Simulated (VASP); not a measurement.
# Mo8AsS15 (a cell with a defect) in VASP: further runs

Runs on Mo8AsS15 (a cell with a defect). Level: PBE. Tasks: single point, relaxation of the atoms.

Program: VASP 6.6.1. These are calculated values, not measurements. Logs are shortened: lines on timing, memory, paths and dates and some standing lists are left out, and cuts for length are marked.

**1. The cell of the first run**

The cell holds a defect, 24 atoms: a = 6.338 Å, b = 6.338 Å, c = 12.324 Å, α = 90.00°, β = 90.00°, γ = 120.00°.

**2. Single point, PBE**

File INCAR:

```
SYSTEM = Mo8AsS15
PREC = Accurate
ENCUT = 520
EDIFF = 1E-6
ISMEAR = -1
SIGMA = 0.01
LREAL = Auto
LASPH = .True.
NELM = 100
ALGO = Normal
ISIF = 2
LWAVE = .False.
LCHARG = .False.
GGA = PE
NBANDS = 122
NELECT = 208.0
LUSENCCL = .False.
```

File KPOINTS:

```
regular mesh
0
Gamma
  4 4 2
  0 0 0
```

File POSCAR:

```
Mo8AsS15
1.0
    6.3380000000      0.0000000000      0.0000000000
   -3.1690000000      5.4888690092      0.0000000000
    0.0000000000      0.0000000000     12.3240000000
Mo As S
8 1 15
Direct
    0.1666666667      0.3333333333      0.2502072972
    0.1668178262      0.8334089131      0.2497895837
    0.6665910869      0.3331821738      0.2497895837
    0.6665910869      0.8334089131      0.2497895837
    0.3341405563      0.1658594437      0.7519797648
    0.3341405563      0.6682811125      0.7519797648
    0.8317188875      0.1658594437      0.7519797648
    0.8333333333      0.6666666667      0.7507300990
    0.1666666667      0.3333333333      0.6086949301
    0.1673959290      0.8336979645      0.6246328826
    0.6663020355      0.3326040710      0.6246328826
    0.6663020355      0.8336979645      0.6246328826
    0.3331708099      0.1668291901      0.1229529487
    0.3331708099      0.6663416197      0.1229529487
    0.8336583803      0.1668291901      0.1229529487
    0.8333333333      0.6666666667      0.1230237028
    0.1666666667      0.3333333333      0.8760273681
    0.1639120045      0.8319560022      0.8782504376
    0.6680439978      0.3360879955      0.8782504376
    0.6680439978      0.8319560022      0.8782504376
    0.3334156905      0.1665843095      0.3771950302
    0.3334156905      0.6668313810      0.3771950302
    0.8331686190      0.1665843095      0.3771950302
    0.8333333333      0.6666666667      0.3769146603
```

Potentials or basis: VASP PAW PBE potentials, release 64 (Mo_sv, As, S).

The run is started by

```sh
$ cat potpaw_PBE.64/Mo_sv/POTCAR potpaw_PBE.64/As/POTCAR potpaw_PBE.64/S/POTCAR > POTCAR
$ mpirun -np 1 vasp_std > vasp.out
```

OUTCAR:

```text
SYSTEM = Mo8AsS15
   PREC = Accurate
   ENCUT = 520
   EDIFF = 1E-6
   ISMEAR = -1
   LREAL = Auto
   LASPH = .True.
   NELM = 100
   ISIF = 2
   GGA = PE
   NELECT = 208.0

 ion  position               nearest neighbor table
   1  0.167  0.333  0.250-  21 2.41  23 2.41  22 2.41  13 2.41  15 2.41  14 2.41   3 3.17   2 3.17
                             4 3.17   4 3.17   3 3.17   2 3.17
   2  0.167  0.833  0.250-  16 2.41  13 2.41  14 2.41  24 2.41  22 2.41  21 2.41   4 3.17   3 3.17
                             1 3.17   1 3.17   4 3.17   3 3.17
   3  0.667  0.333  0.250-  16 2.41  13 2.41  15 2.41  24 2.41  23 2.41  21 2.41   2 3.17   4 3.17
                             1 3.17   1 3.17   4 3.17   2 3.17
   4  0.667  0.833  0.250-  16 2.41  14 2.41  15 2.41  24 2.41  22 2.41  23 2.41   2 3.17   3 3.17
                             1 3.17   1 3.17   2 3.17   3 3.17
   5  0.334  0.166  0.752-  17 2.39  19 2.40  18 2.40  11 2.41  10 2.41   9 2.55   7 3.15   6 3.15
                             8 3.17   8 3.17   7 3.18   6 3.18
   6  0.334  0.668  0.752-  17 2.39  20 2.40  18 2.40  12 2.41  10 2.41   9 2.55   5 3.15   7 3.15
                             8 3.17   8 3.17   5 3.18   7 3.18
   7  0.832  0.166  0.752-  17 2.39  19 2.40  20 2.40  12 2.41  11 2.41   9 2.55   5 3.15   6 3.15
                             8 3.17   8 3.17   5 3.18   6 3.18
   8  0.833  0.667  0.751-  20 2.40  18 2.40  19 2.40  12 2.40  10 2.40  11 2.40   6 3.17   7 3.17
                             5 3.17   5 3.17   6 3.17   7 3.17
   9  0.167  0.333  0.609-   5 2.55   7 2.55   6 2.55
  10  0.167  0.834  0.625-   8 2.40   5 2.41   6 2.41
  11  0.666  0.333  0.625-   8 2.40   5 2.41   7 2.41
  12  0.666  0.834  0.625-   8 2.40   6 2.41   7 2.41
  13  0.333  0.167  0.123-   3 2.41   2 2.41   1 2.41
  14  0.333  0.666  0.123-   4 2.41   2 2.41   1 2.41
[... 8 lines left out ...]
  23  0.833  0.167  0.377-   1 2.41   3 2.41   4 2.41
  24  0.833  0.667  0.377-   4 2.41   2 2.41   3 2.41

  LATTYP: Found a hexagonal cell.
 ALAT       =     6.3380000000
 C/A-ratio  =     1.9444619754

  Lattice vectors:

 A1 = (   6.3380000000,   0.0000000000,   0.0000000000)
 A2 = (  -3.1690000000,   5.4888690092,   0.0000000000)
 A3 = (   0.0000000000,   0.0000000000,  12.3240000000)

Analysis of symmetry for initial positions (statically):
=====================================================================
 Subroutine PRICEL returns:
 Original cell was already a primitive cell.

 Routine SETGRP: Setting up the symmetry group for a
 hexagonal supercell.

 Subroutine GETGRP returns: Found  6 space group operations
 (whereof  2 operations were pure point group operations)
 out of a pool of 24 trial point group operations.

The static configuration has the point symmetry C_1h.
 The point group associated with its full space group is C_3v.

Analysis of symmetry for dynamics (positions and initial velocities):
=====================================================================
 Subroutine PRICEL returns:
 Original cell was already a primitive cell.

 Routine SETGRP: Setting up the symmetry group for a
 hexagonal supercell.

 Subroutine GETGRP returns: Found  6 space group operations
 (whereof  2 operations were pure point group operations)
 out of a pool of 24 trial point group operations.

The dynamic configuration has the point symmetry C_1h.
 The point group associated with its full space group is C_3v.

 Subroutine INISYM returns: Found  6 space group operations
 (whereof  2 operations are pure point group operations),
 and found     1 'primitive' translations

----------------------------------------------------------------------------------------

                                     Primitive cell

  volume of cell :     428.7329

  direct lattice vectors                    reciprocal lattice vectors
     6.338000000  0.000000000  0.000000000     0.157778479  0.091093447 -0.000000000
    -3.169000000  5.488869009  0.000000000     0.000000000  0.182186895  0.000000000
     0.000000000  0.000000000 12.324000000     0.000000000 -0.000000000  0.081142486

  length of vectors
     6.338000000  6.338000000 12.324000000     0.182186895  0.182186895  0.081142486

  position of ions in fractional coordinates (direct lattice)
     0.166666667  0.333333333  0.250207297
     0.166817826  0.833408913  0.249789584
     0.666591087  0.333182174  0.249789584
     0.666591087  0.833408913  0.249789584
     0.334140556  0.165859444  0.751979765
     0.334140556  0.668281112  0.751979765
[... 16 lines left out ...]
     0.833168619  0.166584310  0.377195030
     0.833333333  0.666666667  0.376914660

  ion indices of the primitive-cell ions
   primitive index   ion index
                 1           1
                 2           2
                 3           3
                 4           4
                 5           5
                 6           6
[... 16 lines left out ...]
                23          23
                24          24

----------------------------------------------------------------------------------------

 KPOINTS: regular mesh

Automatic generation of k-mesh.
 Grid dimensions read from file:
 generate k-points for:    4    4    2

 Generating k-lattice:

  Cartesian coordinates                     Fractional coordinates (reciprocal lattice)
     0.039444620  0.022773362 -0.000000000     0.250000000 -0.000000000  0.000000000
     0.000000000  0.045546724  0.000000000     0.000000000  0.250000000  0.000000000
     0.000000000 -0.000000000  0.040571243     0.000000000  0.000000000  0.500000000

  Length of vectors
     0.045546724  0.045546724  0.040571243

  Shift w.r.t. Gamma in fractional coordinates (k-lattice)
     0.000000000  0.000000000  0.000000000

 Subroutine IBZKPT returns following result:
 ===========================================

 Found      8 irreducible k-points:

 Following reciprocal coordinates:
            Coordinates               Weight
  0.000000  0.000000  0.000000      1.000000
  0.250000  0.000000  0.000000      6.000000
  0.500000  0.000000  0.000000      3.000000
  0.250000  0.250000  0.000000      6.000000
  0.000000  0.000000  0.500000      1.000000
  0.250000  0.000000  0.500000      6.000000
  0.500000  0.000000  0.500000      3.000000
  0.250000  0.250000  0.500000      6.000000
   k-points           NKPTS =      8   k-points in BZ     NKDIM =      8   number of bands    NBANDS=    122
   number of dos      NEDOS =    301   number of ions     NIONS =     24
   total plane-waves  NPLWV = 221184
   dimension x,y,z NGX =    48 NGY =   48 NGZ =   96
   dimension x,y,z NGXF=    96 NGYF=   96 NGZF=  192
   ions per type =               8   1  15
   NGX,Y,Z   is equivalent  to a cutoff of  12.59, 12.59, 12.95 a.u.
   NGXF,Y,Z  is equivalent  to a cutoff of  25.18, 25.18, 25.90 a.u.
 SYSTEM =  Mo8AsS15
   PREC   = accura    normal or accurate (medium, high low for compatibility)
   ISTART =      0    job   : 0-new  1-cont  2-samecut
   ICHARG =      2    charge: 1-file 2-atom 10-const
   ISPIN  =      1    spin polarized calculation?
   LNONCOLLINEAR =      F non collinear calculations
   LSORBIT =      F    spin-orbit coupling
   LASPH  =      T    aspherical Exc in radial PAW
   ENCUT  =  520.0 eV  38.22 Ry    6.18 a.u.  11.78 11.78 22.91*2*pi/ulx,y,z
   NELM   =    100;   NELMIN=  2; NELMDL= -5     # of ELM steps
   EDIFF  = 0.1E-05   stopping-criterion for ELM
   LREAL  =      T    real-space projection
   EDIFFG = 0.1E-04   stopping-criterion for IOM
   NSW    =      0    number of steps for IOM
   IBRION =     -1    ionic relax: 0-MD 1-quasi-New 2-CG
   NFREE  =      0    steps in history (QN), initial steepest desc. (CG)
   ISIF   =      2    stress and relaxation
   ISYM   =      2    0-nonsym 1-usesym 2-fastsym
   POTIM  = 0.5000    time-step for ionic-motion
   TEBEG  =    0.0;   TEEND  =   0.0 temperature during run
   PSTRESS=    0.0 pullay stress
   NELECT =     208.0000    total number of electrons
   NUPDOWN=      -1.0000    fix difference up-down
   EMIN   =  10.00;   EMAX   =-10.00  energy-range for DOS
   EFERMI =   0.00;   METHOD = LEGACY
   ISMEAR =    -1;   SIGMA  =   0.01  broadening in eV -4-tet -1-fermi 0-gaus
   EFERMI_NEDOS =   21; number of points for ismear=-14 and -15
   IALGO  =     38    algorithm
   IMIX   =      4    mixing-type and parameters
     AMIX     =   0.40;   BMIX     =  1.00
     AMIX_MAG =   1.60;   BMIX_MAG =  1.00
  volume/ion in A,a.u.               =      17.86       120.55
  Fermi-wavevector in a.u.,A,eV,Ry     =   1.286373  2.430893 22.514325  1.654756
  Thomas-Fermi vector in A             =   2.418452
   LORBIT       =      0    0 simple, 1 ext, 2 COOP (PROOUT), +10 PAW based schemes
   GGA     = PE    functional components
   LHFCALC =     F    Hartree Fock is set to
   AEXX    =    0.0000 exact exchange contribution
   IVDW    =     0    specifies the selected vdW correction
   LEPSILON=     F    determine dielectric tensor
   LRPA    =     F    only Hartree local field effects (RPA)
 non-spin polarized calculation
  energy-cutoff  :      520.00
  volume of cell :      428.73
 maximum number of plane-waves:     11595
 NGX is ok and might be reduce to    48

 number of electron     207.9999993 magnetization

 Free energy of the ion-electron system (eV)
  ---------------------------------------------------
  ext. energy  EPLUGINS =         0.00000000
  ---------------------------------------------------
  free energy    TOTEN  =      -165.81168287 eV

  energy without entropy =     -165.81168287  energy(sigma->0) =     -165.81168287

 E-fermi :   8.0634     XC(G=0): -10.8904

 val. band max:        7.7620697214   @ k =   0.0000   0.0000   0.0000
 cond. band min:       8.3125961650   @ k =   0.2500   0.2500   0.0000
 fundamental gap:      0.5505264436
 Fermi energy:         8.0633884210

 k-point     1 :       0.0000    0.0000    0.0000
  band No.  band energies     occupation
      1     -54.4050      2.00000
      2     -54.3664      2.00000
      3     -54.3664      2.00000
      4     -54.3623      2.00000
      5     -53.4958      2.00000
      6     -53.2692      2.00000
[... 108 lines left out ...]
    115       9.7188      0.00000
    116       9.7188      0.00000

 k-point     2 :       0.2500    0.0000    0.0000
  band No.  band energies     occupation
      1     -54.3992      2.00000
      2     -54.3714      2.00000
      3     -54.3664      2.00000
      4     -54.3631      2.00000
      5     -53.4954      2.00000
      6     -53.2660      2.00000
[... 706 lines left out ...]
 k-point     8 :       0.2500    0.2500    0.5000
  band No.  band energies     occupation
      1     -54.3894      2.00000
      2     -54.3764      2.00000
      3     -54.3738      2.00000
      4     -54.3606      2.00000
      5     -53.4949      2.00000
      6     -53.2605      2.00000
[... 108 lines left out ...]
    115       9.3436      0.00000
    116       9.5254      0.00000
 [bands above 116 left out]

------------------------ aborting loop because EDIFF is reached ----------------------------------------

  FORCE on cell =-STRESS in cart. coord.  units (eV):
  Direction    XX          YY          ZZ          XY          YZ          ZX
  --------------------------------------------------------------------------------------
  -------------------------------------------------------------------------------------
  Total       19.0676573     19.0676573     19.4189999     -0.0000000      0.0000000      0.0000000
  in kB       71.2559490     71.2559490     72.5689184     -0.0000000      0.0000000      0.0000000
  external PRESSURE =      71.6936055 kB  Pullay stress =       0.0000000 kB

 VOLUME and BASIS-vectors are now :
 -----------------------------------------------------------------------------
  energy-cutoff  :      520.00
  volume of cell :      428.73
      direct lattice vectors                 reciprocal lattice vectors
     6.338000000  0.000000000  0.000000000     0.157778479  0.091093447 -0.000000000
    -3.169000000  5.488869009  0.000000000     0.000000000  0.182186895  0.000000000
     0.000000000  0.000000000 12.324000000     0.000000000 -0.000000000  0.081142486

 POSITION                                       TOTAL-FORCE (eV/Angst)
 -----------------------------------------------------------------------------------
      0.00000      1.82962      3.08355        -0.000000     -0.000000     -0.006970
     -1.58378      4.57447      3.07841         0.001606      0.000927     -0.008000
      3.16900      1.82879      3.07841        -0.000000     -0.001855     -0.008000
      1.58378      4.57447      3.07841        -0.001606      0.000927     -0.008000
      1.59217      0.91038      9.26740         0.020936     -0.012088      0.016993
      0.00000      3.66811      9.26740        -0.000000      0.024175      0.016993
[... 16 lines left out ...]
      4.75272      0.91436      4.64855        -0.000264     -0.000152     -0.005024
      3.16900      3.65925      4.64510        -0.000000     -0.000000     -0.011093
 -----------------------------------------------------------------------------------
    total drift:                                0.000001     -0.000000      0.002345

  FREE ENERGIE OF THE ION-ELECTRON SYSTEM (eV)
  ---------------------------------------------------
  free  energy   TOTEN  =      -165.8116828716 eV

  energy  without entropy=     -165.8116828716  energy(sigma->0) =     -165.81168287
```

Wall time 3.4 min (1 × NVIDIA H100 80GB with 1 thread of AMD EPYC 7R13 (Zen 3), shared host); peak memory 1.6 GiB.

What came out:

```yaml
Free_energy: -165.8117 eV
Largest_force: 0.047 eV/Å
```

Forces on the atoms (eV/Å):
```
Mo   0.000  0.000 -0.007
Mo   0.002  0.001 -0.008
Mo   0.000 -0.002 -0.008
Mo  -0.002  0.001 -0.008
Mo   0.021 -0.012  0.017
Mo   0.000  0.024  0.017
Mo  -0.021 -0.012  0.017
Mo   0.000  0.000  0.005
As   0.000  0.000 -0.047
S    0.000  0.000  0.005
S    0.000  0.000  0.005
S    0.000  0.000  0.005
S    0.002 -0.001  0.012
S    0.000  0.002  0.012
S   -0.002 -0.001  0.012
S    0.000  0.000  0.014
S    0.000  0.000  0.006
S   -0.001  0.000 -0.008
S    0.000  0.001 -0.008
S    0.001  0.000 -0.008
S    0.000  0.000 -0.005
S    0.000  0.000 -0.005
S    0.000  0.000 -0.005
S    0.000  0.000 -0.011
```

Caveat: the cell carries a net charge on a neutralising background, which shifts energy and pressure; the cell is charged against a uniform background, so pressure and absolute levels hang on convention.

**3. Relaxation of the atoms, PBE**

File INCAR:

```
SYSTEM = Mo8AsS15
  PREC = Accurate
  ENCUT = 520
  EDIFF = 1E-6
  ISMEAR = -1
  SIGMA = 0.01
  LREAL = Auto
  LASPH = .True.
  NELM = 60
  ALGO = Normal
  ISIF = 2
  LWAVE = .False.
  LCHARG = .False.
  GGA = PE
  IBRION = 2
  NSW = 60
  EDIFFG = -0.03
  NELECT = 208.0
  LUSENCCL = .False.
```

File KPOINTS:

```
Automatic mesh
0
Gamma
  4 4 2
  0 0 0
```

File POSCAR:

```
Mo8AsS15
1.0
    6.3380000000      0.0000000000      0.0000000000
   -3.1690000000      5.4888690092      0.0000000000
    0.0000000000      0.0000000000     12.3240000000
Mo As S
8 1 15
Direct
    0.1666666666      0.3333333334      0.2500000000
    0.1666666666      0.8333333334      0.2500000000
    0.6666666666      0.3333333334      0.2500000000
    0.6666666666      0.8333333334      0.2500000000
    0.3333333334      0.1666666666      0.7500000000
    0.3333333334      0.6666666666      0.7500000000
    0.8333333334      0.1666666666      0.7500000000
    0.8333333334      0.6666666666      0.7500000000
    0.1666666666      0.3333333334      0.6230000000
    0.1666666666      0.8333333334      0.6230000000
    0.6666666666      0.3333333334      0.6230000000
    0.6666666666      0.8333333334      0.6230000000
    0.3333333334      0.1666666666      0.1230000000
    0.3333333334      0.6666666666      0.1230000000
    0.8333333334      0.1666666666      0.1230000000
    0.8333333334      0.6666666666      0.1230000000
    0.1666666666      0.3333333334      0.8770000000
    0.1666666666      0.8333333334      0.8770000000
    0.6666666666      0.3333333334      0.8770000000
    0.6666666666      0.8333333334      0.8770000000
    0.3333333334      0.1666666666      0.3770000000
    0.3333333334      0.6666666666      0.3770000000
    0.8333333334      0.1666666666      0.3770000000
    0.8333333334      0.6666666666      0.3770000000
```

Potentials or basis: VASP PAW PBE potentials, release 64 (Mo_sv, As, S).

The run is started by

```sh
$ cat potpaw_PBE.64/Mo_sv/POTCAR potpaw_PBE.64/As/POTCAR potpaw_PBE.64/S/POTCAR > POTCAR
$ mpirun -np 1 vasp_std > vasp.out
```

It took 18 min on 1 × NVIDIA H100 80GB with 1 thread of AMD EPYC 7R13 (Zen 3), shared host; peak memory 1.6 GiB.

It converged, with:

| Property | Result |
| --- | --- |
| Free energy | -165.8115 eV |
| Energy gained by relaxing | 14.8 meV/atom |
| Ionic steps | 9 |
| Largest force after relaxing | 0.030 eV/Å |

Forces in eV/Å, atoms in the order of the input:
```
Mo   0.000  0.000 -0.004
Mo   0.000  0.000 -0.016
Mo   0.000  0.000 -0.016
Mo   0.000  0.000 -0.016
Mo  -0.009  0.005  0.009
Mo   0.000 -0.010  0.009
Mo   0.009  0.005  0.009
Mo   0.000  0.000 -0.006
As   0.000  0.000 -0.011
S   -0.020 -0.012 -0.013
S    0.000  0.023 -0.013
S    0.020 -0.012 -0.013
S   -0.003  0.002  0.005
S    0.000 -0.003  0.005
S    0.003  0.002  0.005
S    0.000  0.000 -0.002
S    0.000  0.000  0.006
S    0.024  0.014  0.011
S    0.000 -0.028  0.011
S   -0.024  0.014  0.011
S    0.003 -0.001  0.007
S    0.000  0.003  0.007
S   -0.003 -0.001  0.007
S    0.000  0.000  0.007
```

Step by step:
```
step  energy change (eV)  largest force (eV/Å)  pressure (GPa)
   1              0.0000                3.5034            8.31
   2             -0.1829                1.6971            7.34
   3             -0.2873                0.7227            7.57
   4             -0.3463                0.2955            7.15
   5             -0.3474                0.3773            7.10
   6             -0.3538                0.1149            7.12
   7             -0.3546                0.0696            7.11
   8             -0.3556                0.0354            7.19
   9             -0.3558                0.0299            7.23
```

Final structure:
```
Mo As S
1.0
     6.33800    0.00000    0.00000
    -3.16900    5.48887    0.00000
     0.00000    0.00000   12.32400
Mo As S
8 1 15
Cartesian
  0.0000 1.8296 3.0828
  -1.5836 4.5746 3.0792
  3.1690 1.8285 3.0792
  1.5836 4.5746 3.0792
  1.5930 0.9099 9.2682
  0.0000 3.6690 9.2682
  4.7450 0.9099 9.2682
  3.1690 3.6592 9.2495
  0.0000 1.8296 7.5006
  -1.5785 4.5775 7.6985
  3.1690 1.8227 7.6985
  1.5785 4.5775 7.6985
  1.5836 0.9153 1.5157
  0.0000 3.6582 1.5157
  4.7544 0.9153 1.5157
  3.1690 3.6592 1.5182
  0.0000 1.8296 10.7964
  -1.6003 4.5649 10.8222
  3.1690 1.8479 10.8222
  1.6003 4.5649 10.8222
  1.5848 0.9147 4.6481
  0.0000 3.6595 4.6481
  4.7532 0.9147 4.6481
  3.1690 3.6592 4.6448
```

Levels at points of the mesh, in eV from the Fermi level:
| k point | band 101 | band 102 | band 103 | band 104 | band 105 | band 106 | band 107 | band 108 |
| --- | --- | --- | --- | --- | --- | --- | --- | --- |
| (0.00, 0.00, 0.00) | -0.95 | -0.87 | -0.87 | -0.29 | 0.66 | 0.66 | 0.66 | 1.14 |
| (0.50, 0.00, 0.00) | -1.44 | -1.30 | -1.12 | -0.84 | 0.48 | 0.50 | 0.55 | 0.58 |
| (0.00, 0.00, 0.50) | -0.88 | -0.88 | -0.80 | -0.34 | 0.66 | 0.66 | 0.66 | 1.14 |
| (0.50, 0.00, 0.50) | -1.41 | -1.30 | -1.12 | -0.87 | 0.57 | 0.59 | 0.71 | 0.72 |

Caveat: the cell carries a net charge on a neutralising background, which shifts energy and pressure; the cell is charged against a uniform background, so pressure and absolute levels hang on convention.
